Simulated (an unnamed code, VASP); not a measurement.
**One calculation of NiO2, two programs**

```
CELL_PARAMETERS angstrom
2.79878 0.00000 0.00000
-1.39939 2.42382 0.00000
0.00000 0.00000 4.61827
ATOMIC_POSITIONS crystal
Ni 0.00000 0.00000 0.50000
O 0.33333 0.66667 0.29396
O 0.66667 0.33333 0.70604
```

Alike in both runs: functional PBEsol; k mesh 11 × 11 × 6; occupations fermi-dirac, width 0.05 eV; collinear spin.

|  | VASP | unnamed code |
| --- | --- | --- |
| version | VASP 6.6.1 | unnamed code |
| potentials or method | VASP PAW PBE potentials, release 64 (Ni_sv_GW, O) | unnamed-code PAW |
| plane-wave cutoff (eV) | 700 | 420 |
| valence electrons in the cell | 30 | 30 |
| task | single point | band structure |

```tsv
	VASP	unnamed code	unnamed code less VASP
gap on the k mesh at the Fermi level (eV)	0.88	0.89	+0.009
least direct gap on the mesh (eV)	1.14	1.15	+0.007
pressure (GPa)	-4.7	-4.6	+0.11
traceless stress, the component that is largest in VASP (GPa)	0.02	0.43	+0.417
rms of the force components (eV/Å)	0.205	0.224	+0.0185
net moment per atom (μB)	0.00	0.00	0.000
```

VASP's potentials were made for PBE, not for PBEsol. Atom by atom the forces differ by 0.018 eV/Å (rms over components).

Cost of the runs:

- unnamed code: 7.7 s of wall time on 2 threads of an Arm Neoverse V2, started by `dft run input.yaml --threads 2 --pin off --max-ram 5632MiB --backend cpu --events-out ev --progress --plain --runs-dir out`.

Each time is that of a single run on a shared host, so it is rough. A time includes anything else that the run computed. The unnamed code was a development build.
